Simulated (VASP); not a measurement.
# Ga (I4/mmm) in VASP: further runs, part 2 of 2

VASP 6.6.1. Earlier steps stand in the parts before.

## Step 4: Single point, LDA (17.93 Å³/atom)

This run uses another cell than the first one, of 17.93 Å³/atom.

Input file INCAR:

```
  PREC = Accurate
  ENCUT = 520
  EDIFF = 1E-6
  ISMEAR = -1
  SIGMA = 0.05
  LREAL = False
  LASPH = True
  NELM = 60
  ALGO = Normal
  ISIF = 2
  LWAVE = False
  LCHARG = False
  GGA = CA
  ISYM = 0
  NBANDS = 12
```

Input file KPOINTS:

```
regular mesh
0
Gamma
  14 14 16
```

Input file POSCAR:

```
Ga
1.0
   -1.4132982842      1.4132982842      2.2437620196
    1.4132982842     -1.4132982842      2.2437620196
    1.4132982842      1.4132982842     -2.2437620196
Ga
1
Direct
    0.0000000000      0.0000000000      0.0000000000
```

Potentials or basis: VASP PAW LDA potentials, release 64 (Ga_d).

Launch:

```console
cat potpaw_LDA.64/Ga_d/POTCAR > POTCAR
mpirun -np 1 vasp_std > vasp.out
```

OUTCAR:

```text
PREC = Accurate
   ENCUT = 520
   EDIFF = 1E-6
   ISMEAR = -1
   LREAL = False
   LASPH = True
   NELM = 60
   ISIF = 2
   GGA = CA
   ISYM = 0

 ion  position               nearest neighbor table
   1  0.000  0.000  0.000-

IMPORTANT INFORMATION: All symmetrisations will be switched off!
NOSYMM: (Re-)initialisation of all symmetry stuff for point group C_1.

----------------------------------------------------------------------------------------

                                     Primitive cell

  volume of cell :      17.9269

  direct lattice vectors                    reciprocal lattice vectors
    -1.413298284  1.413298284  2.243762020     0.000000000  0.353782358  0.222840032
     1.413298284 -1.413298284  2.243762020     0.353782358  0.000000000  0.222840032
     1.413298284  1.413298284 -2.243762020     0.353782358  0.353782358  0.000000000

  length of vectors
     3.004878048  3.004878048  3.004878048     0.418114383  0.418114383  0.500323809

  position of ions in fractional coordinates (direct lattice)
     0.000000000  0.000000000  0.000000000

  ion indices of the primitive-cell ions
   primitive index   ion index
                 1           1

----------------------------------------------------------------------------------------

 KPOINTS: regular mesh

Automatic generation of k-mesh.
 Grid dimensions read from file:
 generate k-points for:   14   14   16

 Generating k-lattice:

  Cartesian coordinates                     Fractional coordinates (reciprocal lattice)
     0.000000000  0.025270168  0.015917145     0.071428571  0.000000000 -0.000000000
     0.025270168  0.000000000  0.015917145     0.000000000  0.071428571 -0.000000000
     0.022111397  0.022111397  0.000000000     0.000000000  0.000000000  0.062500000

  Length of vectors
     0.029865313  0.029865313  0.031270238

  Shift w.r.t. Gamma in fractional coordinates (k-lattice)
     0.000000000  0.000000000  0.000000000

 -----------------------------------------------------------------------------
|                                                                             |
[... 93 lines left out ...]
  Thomas-Fermi vector in A             =   2.586016
   LORBIT       =      0    0 simple, 1 ext, 2 COOP (PROOUT), +10 PAW based schemes
   GGA     = CA    functional components
   LHFCALC =     F    Hartree Fock is set to
   AEXX    =    0.0000 exact exchange contribution
   IVDW    =     0    specifies the selected vdW correction
   LEPSILON=     F    determine dielectric tensor
   LRPA    =     F    only Hartree local field effects (RPA)
 non-spin polarized calculation
  energy-cutoff  :      520.00
  volume of cell :       17.93
 maximum number of plane-waves:       501
   NGX = 11   NGY = 11   NGZ = 11

 number of electron      12.9999993 magnetization

 Free energy of the ion-electron system (eV)
  ---------------------------------------------------
  ext. energy  EPLUGINS =         0.00000000
  ---------------------------------------------------
  free energy    TOTEN  =        -3.55792152 eV

  energy without entropy =       -3.55504186  energy(sigma->0) =       -3.55648169

 E-fermi :   5.7887     XC(G=0): -11.5909

 val. band max:        5.7857383156   @ k =  -0.2143   0.2143   0.4375
 cond. band min:       5.7904644807   @ k =   0.2143   0.1429   0.3750
 fundamental gap:      0.0047261650
 Fermi energy:         5.7887365617

 k-point     1 :       0.0000    0.0000    0.0000
  band No.  band energies     occupation
      1      -9.3366      2.00000
      2      -9.2098      2.00000
      3      -9.2097      2.00000
      4      -9.1880      2.00000
      5      -9.0543      2.00000
      6      -5.6589      2.00000
      7      18.4198      0.00000
      8      18.4267      0.00000
      9      18.4269      0.00000
     10      22.1093      0.00000
     11      22.2439      0.00000
     12      22.7585      0.00000
[... 331 lines left out ...]
 k-point    24 :       0.0714    0.1429   -0.0000
  band No.  band energies     occupation
      1      -9.3115      2.00000
      2      -9.2211      2.00000
      3      -9.1900      2.00000
      4      -9.1608      2.00000
      5      -9.0650      2.00000
      6      -4.8144      2.00000
      7      13.2018      0.00000
      8      15.5190      0.00000
      9      17.5987      0.00000
     10      20.9125      0.00000
     11      21.5810      0.00000
     12      23.7201      0.00000

 [... further k-points ...]
[... 5 lines left out ...]
  --------------------------------------------------------------------------------------
  -------------------------------------------------------------------------------------
  Total       -0.3108819     -0.3108810     -0.3164520     -0.0145923      0.0117788      0.0117788
  in kB      -27.7844389    -27.7843535    -28.2822501     -1.3041550      1.0527057      1.0527028
  external PRESSURE =     -27.9503475 kB  Pullay stress =       0.0000000 kB

 VOLUME and BASIS-vectors are now :
 -----------------------------------------------------------------------------
  energy-cutoff  :      520.00
  volume of cell :       17.93
      direct lattice vectors                 reciprocal lattice vectors
    -1.413298284  1.413298284  2.243762020     0.000000000  0.353782358  0.222840032
     1.413298284 -1.413298284  2.243762020     0.353782358  0.000000000  0.222840032
     1.413298284  1.413298284 -2.243762020     0.353782358  0.353782358  0.000000000

 POSITION                                       TOTAL-FORCE (eV/Angst)
 -----------------------------------------------------------------------------------
      0.00000      0.00000      0.00000         0.000001     -0.000001     -0.000001
 -----------------------------------------------------------------------------------
    total drift:                                0.000001     -0.000001     -0.000001

  FREE ENERGIE OF THE ION-ELECTRON SYSTEM (eV)
  ---------------------------------------------------
  free  energy   TOTEN  =        -3.5579215156 eV

  energy  without entropy=       -3.5550418592  energy(sigma->0) =       -3.55648169
```

stdout:

```text
POSCAR found type information on POSCAR Ga
 POSCAR found :  1 types and       1 ions
 scaLAPACK will be used
 LDA part: xc-table for (Slater(with rela. corr.)+CA(PZ))
 , standard interpolation
 -----------------------------------------------------------------------------
|                                                                             |
|           W    W    AA    RRRRR   N    N  II  N    N   GGGG   !!!           |
|           W    W   A  A   R    R  NN   N  II  NN   N  G    G  !!!           |
|           W    W  A    A  R    R  N N  N  II  N N  N  G       !!!           |
|           W WW W  AAAAAA  RRRRR   N  N N  II  N  N N  G  GGG   !            |
|           WW  WW  A    A  R   R   N   NN  II  N   NN  G    G                |
|           W    W  A    A  R    R  N    N  II  N    N   GGGG   !!!           |
|                                                                             |
|     Your reciprocal lattice and k-lattice belong to different lattice       |
|     classes:                                                                |
|                                                                             |
|        The reciprocal lattice is body-centered tetragonal,                  |
|        whereas your k-lattice is base-centered monoclinic.                  |
|                                                                             |
|     Results are often still useful ...                                      |
|                                                                             |
 -----------------------------------------------------------------------------

 POSCAR, INCAR and KPOINTS ok, starting setup
 FFT: planning ... GRIDC
 FFT: planning ... GRID_SOFT
 FFT: planning ... GRID
 WAVECAR not read
 entering main loop
```

Wall time 5.9 min (1 thread of AMD EPYC 7R43 (Zen 3), shared host); peak memory 0.37 GiB.

Results:

```yaml
Free_energy: -3.5579 eV
Pressure: -2.8 GPa
Band_gap_on_the_k_mesh: zero (an odd number of electrons rules out a gap without spin polarisation)
```

Stress tensor (GPa, compression positive):
```
-2.78 -0.13  0.11
-0.13 -2.78  0.11
 0.11  0.11 -2.83
```

## Step 5: Summary

| cell | gap on the mesh (eV) | pressure (GPa) |
| --- | --- | --- |
| a = 2.995 Å, angles 123.9, 123.9, 83.4°, 1 atom | none | -2.3 |
| a = 3.019 Å, angles 124.6, 124.6, 82.3°, 1 atom | none | -2.7 |
| a = 3.005 Å, angles 123.9, 123.9, 83.4°, 1 atom | none | -2.8 |

Alike in all rows: task single point; level LDA; potentials or basis VASP PAW LDA potentials, release 64 (Ga_d); no spin polarisation; k mesh 14 × 14 × 16; cutoff (eV) 520; smearing fermi-dirac 0.05 eV.

Total energies depend on the potentials used, so only differences within one code and one set of settings carry meaning.

The gap in the log of VASP goes by the Fermi energy; the results here count the filled bands.